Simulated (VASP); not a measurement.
# Co (P6_3/mmc) in VASP: single point with revPBE+D3(BJ)

Aim: the single point of Co with revPBE+D3(BJ).

All numbers are computed with VASP 6.6.1; they aren't measurements. Logs are shortened: lines on timing, memory, paths and dates and some standing lists are left out, and cuts for length are marked.

**1. The cell of the first run**

The structure is hexagonal, space group P6_3/mmc (No. 194). Conventional cell: a = 2.462 Å, b = 2.462 Å, c = 3.981 Å, α = 90.00°, β = 90.00°, γ = 120.00°. Within 3.2 Å of Co (site symmetry -6m2) lie 12 Co at 2.45 to 2.46 Å.

**2. Single point, revPBE+D3(BJ), collinear spin, ferromagnetic start**

Contents of INCAR:

```
SYSTEM = Co
PREC = Accurate
ENCUT = 600
EDIFF = 1E-6
ISMEAR = 0
SIGMA = 0.1
LREAL = .False.
LASPH = .True.
NELM = 200
ALGO = Normal
ISIF = 2
LWAVE = .False.
LCHARG = .False.
ISPIN = 2
MAGMOM = 1.76 1.76
LORBIT = 11
LMAXMIX = 4
GGA = RE
IVDW = 12
NBANDS = 20
GGA_COMPAT = .False.
```

Contents of KPOINTS:

```
regular mesh
0
Gamma
  21 21 10
  0 0 0
```

Contents of POSCAR:

```
Co
1.0
    2.4621170845      0.0000000000      0.0000000000
   -1.2310585422      2.1322559422      0.0000000000
    0.0000000000      0.0000000000      3.9811685945
Co
2
Direct
    0.3333333333      0.6666666667      0.2500000000
    0.6666666667      0.3333333333      0.7500000000
```

Potentials or basis: VASP PAW PBE potentials, release 64 (Co).

Run with:

```sh
$ cat potpaw_PBE.64/Co/POTCAR > POTCAR
$ mpirun -np 1 vasp_std > vasp.out
```

OUTCAR:

```text
SYSTEM = Co
   PREC = Accurate
   ENCUT = 600
   EDIFF = 1E-6
   ISMEAR = 0
   LREAL = .False.
   LASPH = .True.
   NELM = 200
   ISIF = 2
   ISPIN = 2
   LORBIT = 11
   GGA = RE
   IVDW = 12
 IVDW          = 12

 ion  position               nearest neighbor table
   1  0.333  0.667  0.250-   2 2.45   2 2.45   2 2.45   2 2.45   2 2.45   2 2.45
   2  0.667  0.333  0.750-   1 2.45   1 2.45   1 2.45   1 2.45   1 2.45   1 2.45

  LATTYP: Found a hexagonal cell.
 ALAT       =     2.4621170845
 C/A-ratio  =     1.6169696476

  Lattice vectors:

 A1 = (   2.4621170845,   0.0000000000,   0.0000000000)
 A2 = (  -1.2310585422,   2.1322559422,   0.0000000000)
 A3 = (   0.0000000000,   0.0000000000,   3.9811685945)

Analysis of symmetry for initial positions (statically):
=====================================================================
 Subroutine PRICEL returns:
 Original cell was already a primitive cell.

 Routine SETGRP: Setting up the symmetry group for a
 hexagonal supercell.

 Subroutine GETGRP returns: Found 24 space group operations
 (whereof 12 operations were pure point group operations)
 out of a pool of 24 trial point group operations.

The static configuration has the point symmetry D_3d.
 The point group associated with its full space group is D_6h.

Analysis of symmetry for dynamics (positions and initial velocities):
=====================================================================
 Subroutine PRICEL returns:
 Original cell was already a primitive cell.

 Routine SETGRP: Setting up the symmetry group for a
 hexagonal supercell.

 Subroutine GETGRP returns: Found 24 space group operations
 (whereof 12 operations were pure point group operations)
 out of a pool of 24 trial point group operations.

The dynamic configuration has the point symmetry D_3d.
 The point group associated with its full space group is D_6h.

Analysis of structural, dynamic, and magnetic symmetry:
=====================================================================
 Subroutine PRICEL returns:
 Original cell was already a primitive cell.

 Routine SETGRP: Setting up the symmetry group for a
 hexagonal supercell.

 Subroutine GETGRP returns: Found 24 space group operations
 (whereof 12 operations were pure point group operations)
 out of a pool of 24 trial point group operations.

The overall configuration has the point symmetry D_3d.
 The point group associated with its full space group is D_6h.

 Subroutine INISYM returns: Found 24 space group operations
 (whereof 12 operations are pure point group operations),
 and found     1 'primitive' translations

----------------------------------------------------------------------------------------

                                     Primitive cell

  volume of cell :      20.9006

  direct lattice vectors                    reciprocal lattice vectors
     2.462117084  0.000000000  0.000000000     0.406154527  0.234493426  0.000000000
    -1.231058542  2.132255942  0.000000000     0.000000000  0.468986851  0.000000000
     0.000000000  0.000000000  3.981168595     0.000000000  0.000000000  0.251182530

  length of vectors
     2.462117084  2.462117084  3.981168595     0.468986851  0.468986851  0.251182530

  position of ions in fractional coordinates (direct lattice)
     0.333333333  0.666666667  0.250000000
     0.666666667  0.333333333  0.750000000

  ion indices of the primitive-cell ions
   primitive index   ion index
                 1           1
                 2           2

----------------------------------------------------------------------------------------

 KPOINTS: regular mesh

Automatic generation of k-mesh.
 Grid dimensions read from file:
 generate k-points for:   21   21   10

 Generating k-lattice:

  Cartesian coordinates                     Fractional coordinates (reciprocal lattice)
     0.019340692  0.011166354  0.000000000     0.047619048  0.000000000  0.000000000
     0.000000000  0.022332707  0.000000000     0.000000000  0.047619048  0.000000000
     0.000000000  0.000000000  0.025118253     0.000000000  0.000000000  0.100000000

  Length of vectors
     0.022332707  0.022332707  0.025118253

  Shift w.r.t. Gamma in fractional coordinates (k-lattice)
     0.000000000  0.000000000  0.000000000

 Subroutine IBZKPT returns following result:
 ===========================================

 Found    288 irreducible k-points:

 Following reciprocal coordinates:
            Coordinates               Weight
  0.000000  0.000000  0.000000      1.000000
  0.047619  0.000000  0.000000      6.000000
  0.095238  0.000000  0.000000      6.000000
  0.142857  0.000000  0.000000      6.000000
  0.190476  0.000000  0.000000      6.000000
  0.238095  0.000000  0.000000      6.000000
[... 16 lines left out ...]
  0.142857  0.095238  0.000000     12.000000
  0.190476  0.095238  0.000000     12.000000
 [... further k-points ...]
   k-points           NKPTS =    288   k-points in BZ     NKDIM =    288   number of bands    NBANDS=     20
   number of dos      NEDOS =    301   number of ions     NIONS =      2
   total plane-waves  NPLWV =  12800
   dimension x,y,z NGX =    20 NGY =   20 NGZ =   32
   dimension x,y,z NGXF=    40 NGYF=   40 NGZF=   64
   ions per type =               2
   NGX,Y,Z   is equivalent  to a cutoff of  13.50, 13.50, 13.36 a.u.
   NGXF,Y,Z  is equivalent  to a cutoff of  27.01, 27.01, 26.73 a.u.
 SYSTEM =  Co
   PREC   = accura    normal or accurate (medium, high low for compatibility)
   ISTART =      0    job   : 0-new  1-cont  2-samecut
   ICHARG =      2    charge: 1-file 2-atom 10-const
   ISPIN  =      2    spin polarized calculation?
   LNONCOLLINEAR =      F non collinear calculations
   LSORBIT =      F    spin-orbit coupling
   LASPH  =      T    aspherical Exc in radial PAW
   ENCUT  =  600.0 eV  44.10 Ry    6.64 a.u.   4.92  4.92  7.95*2*pi/ulx,y,z
   NELM   =    200;   NELMIN=  2; NELMDL= -5     # of ELM steps
   EDIFF  = 0.1E-05   stopping-criterion for ELM
   LREAL  =      F    real-space projection
   EDIFFG = 0.1E-04   stopping-criterion for IOM
   NSW    =      0    number of steps for IOM
   IBRION =     -1    ionic relax: 0-MD 1-quasi-New 2-CG
   NFREE  =      0    steps in history (QN), initial steepest desc. (CG)
   ISIF   =      2    stress and relaxation
   ISYM   =      2    0-nonsym 1-usesym 2-fastsym
   POTIM  = 0.5000    time-step for ionic-motion
   TEBEG  =    0.0;   TEEND  =   0.0 temperature during run
   PSTRESS=    0.0 pullay stress
   NELECT =      18.0000    total number of electrons
   NUPDOWN=      -1.0000    fix difference up-down
   EMIN   =  10.00;   EMAX   =-10.00  energy-range for DOS
   EFERMI =   0.00;   METHOD = LEGACY
   ISMEAR =     0;   SIGMA  =   0.10  broadening in eV -4-tet -1-fermi 0-gaus
   EFERMI_NEDOS =   21; number of points for ismear=-14 and -15
   IALGO  =     38    algorithm
   IMIX   =      4    mixing-type and parameters
     AMIX     =   0.40;   BMIX     =  1.00
     AMIX_MAG =   1.60;   BMIX_MAG =  1.00
  volume/ion in A,a.u.               =      10.45        70.52
  Fermi-wavevector in a.u.,A,eV,Ry     =   1.557565  2.943371 33.007845  2.426008
  Thomas-Fermi vector in A             =   2.661197
   LORBIT       =     11    0 simple, 1 ext, 2 COOP (PROOUT), +10 PAW based schemes
   GGA     = RE    functional components
   LHFCALC =     F    Hartree Fock is set to
   AEXX    =    0.0000 exact exchange contribution
   IVDW    =    12    specifies the selected vdW correction
   LEPSILON=     F    determine dielectric tensor
   LRPA    =     F    only Hartree local field effects (RPA)
 spin polarized calculation
 Gauss-broadening in eV      SIGMA  =   0.10
  energy-cutoff  :      600.00
  volume of cell :       20.90
 maximum number of plane-waves:       723
 NGX is ok and might be reduce to    20

 number of electron      17.9999999 magnetization       3.1487159

 Free energy of the ion-electron system (eV)
  ---------------------------------------------------
  ext. energy  EPLUGINS =         0.00000000
  ---------------------------------------------------
  free energy    TOTEN  =       -13.20746426 eV

  energy without entropy =      -13.19877452  energy(sigma->0) =      -13.20311939

 E-fermi :  10.8947     XC(G=0): -13.5469

 val. band max:       10.8921663301   @ k =   0.1429   0.0476   0.2000
 cond. band min:      10.8960919502   @ k =   0.0952   0.0000   0.2000
 fundamental gap:      0.0039256201
 Fermi energy:        10.8947049346

 spin component 1

 k-point     1 :       0.0000    0.0000    0.0000
  band No.  band energies     occupation
      1       1.7893      1.00000
      2       5.5930      1.00000
      3       8.2224      1.00000
      4       8.2428      1.00000
      5       8.2428      1.00000
      6       8.5737      1.00000
[... 12 lines left out ...]
     19      37.4585      0.00000
     20      37.4585      0.00000
[... 507 lines left out ...]
 k-point    24 :       0.1905    0.0952    0.0000
  band No.  band energies     occupation
      1       3.8932      1.00000
      2       6.5041      1.00000
      3       7.2911      1.00000
      4       7.3856      1.00000
      5       8.2725      1.00000
      6       8.3062      1.00000
[... 12 lines left out ...]
     19      36.5897      0.00000
     20      37.8032      0.00000

 [... further k-points ...]

 spin component 2

 k-point     1 :       0.0000    0.0000    0.0000
  band No.  band energies     occupation
      1       1.7464      1.00000
      2       6.5153      1.00000
      3       9.8474      1.00000
      4       9.8702      1.00000
      5       9.8702      1.00000
      6      10.2571      1.00000
[... 12 lines left out ...]
     19      37.7117      0.00000
     20      37.7117      0.00000
[... 507 lines left out ...]
 k-point    24 :       0.1905    0.0952    0.0000
  band No.  band energies     occupation
      1       3.8933      1.00000
      2       7.6263      1.00000
      3       8.3997      1.00000
      4       8.7683      1.00000
      5       9.8260      1.00000
      6       9.9439      1.00000
[... 12 lines left out ...]
     19      36.7551      0.00000
     20      38.2046      0.00000

 [... further k-points ...]

------------------------ aborting loop because EDIFF is reached ----------------------------------------

 Edisp (eV)   -1.66519

 E8    (eV) :    -1.1705

  FORCE on cell =-STRESS in cart. coord.  units (eV):
  Direction    XX          YY          ZZ          XY          YZ          ZX
  --------------------------------------------------------------------------------------
  -------------------------------------------------------------------------------------
  Total      -0.11883    -0.11883    -0.13658    -0.00000    -0.00000     0.00000
  in kB      -9.10887    -9.10887   -10.47013    -0.00000    -0.00000     0.00000
  external pressure =       -9.56 kB  Pullay stress =        0.00 kB

 VOLUME and BASIS-vectors are now :
 -----------------------------------------------------------------------------
  energy-cutoff  :      600.00
  volume of cell :       20.90
      direct lattice vectors                 reciprocal lattice vectors
     2.462117084  0.000000000  0.000000000     0.406154527  0.234493426  0.000000000
    -1.231058542  2.132255942  0.000000000     0.000000000  0.468986851  0.000000000
     0.000000000  0.000000000  3.981168595     0.000000000  0.000000000  0.251182530

 POSITION                                       TOTAL-FORCE (eV/Angst)
 -----------------------------------------------------------------------------------
     -0.00000      1.42150      0.99529         0.000000     -0.000000      0.000000
      1.23106      0.71075      2.98588        -0.000000      0.000000      0.000000
 -----------------------------------------------------------------------------------
    total drift:                               -0.000000      0.000000     -0.000000

  FREE ENERGIE OF THE ION-ELECTRON SYSTEM (eV)
  ---------------------------------------------------
  free  energy   TOTEN  =       -14.8726513761 eV

  energy  without entropy=      -14.8639616326  energy(sigma->0) =      -14.86830650

 total charge

# of ion       s       p       d       tot
------------------------------------------
    1        0.506   0.556   7.288   8.350
    2        0.506   0.556   7.288   8.350
--------------------------------------------------
tot          1.012   1.112  14.576  16.700

 magnetization (x)

# of ion       s       p       d       tot
------------------------------------------
    1       -0.017  -0.059   1.665   1.589
    2       -0.017  -0.059   1.665   1.589
--------------------------------------------------
tot         -0.033  -0.119   3.331   3.179
```

Wall time 2.3 min (1 thread of Oxide Virtual Turin-like, shared host); peak memory 0.29 GiB.

What came out:

```yaml
Free_energy: -14.8727 eV
Pressure: -1.0 GPa
Net_moment: 3.15 μB per cell
Site_moments: Co +1.59 μB
Valence_electrons_inside_the_program's_atomic_spheres: Co 8.35
Dispersion_energy_per_atom: -0.833 eV
```

Stress tensor (GPa, compression positive):
```
-0.91  0.00  0.00
 0.00 -0.91  0.00
 0.00  0.00 -1.05
```

Caveat: the PAW data sets were made with another functional, which shifts forces and pressure a little.
